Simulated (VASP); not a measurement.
InF (zincblende type): single point with PBEsol

The system is InF (zincblende type).

```
CELL_PARAMETERS angstrom
0.00000 2.23797 2.23797
2.23797 0.00000 2.23797
2.23797 2.23797 0.00000
ATOMIC_POSITIONS crystal
In 0.00000 0.00000 0.00000
F 0.25000 0.25000 0.25000
```

* Program: VASP 6.6.1
* Task: single point
* Functional: PBEsol
* Potentials or basis: VASP PAW PBE potentials, release 64 (In_d, F)
* Cutoff: 520 eV
* k mesh: 14 × 14 × 14
* Occupations: fermi-dirac, width 0.08 eV
* Spin: no spin polarisation

```
Pressure               : 129.4 GPa
Band gap on the k mesh : zero (bands 10 and 11 overlap by 0.67 eV)
```

Levels at points of the mesh, in eV from the Fermi level:
```csv
k point,band 6,band 7,band 8,band 9,band 10,band 11,band 12,band 13,band 14,band 15
"(0.00, 0.00, 0.00)",-16.53,-9.11,-9.11,-9.11,-8.11,8.26,8.26,8.26,14.34,14.53
"(0.50, 0.00, 0.00)",-16.15,-14.03,-9.95,-9.95,-2.01,-0.42,7.90,7.90,10.86,15.24
"(0.50, 0.50, 0.00)",-16.27,-12.52,-11.34,-11.34,-1.53,1.91,4.99,7.32,7.32,14.80
```

Run time: 18 s on 1 thread of Intel Xeon 8481C, on a shared host, peak memory 0.16 GiB.

Caveat: the cell stands under pressure; the PAW data sets were made with another functional, which shifts forces and pressure a little; spin-orbit coupling is left out, which moves the levels of the heavy elements.
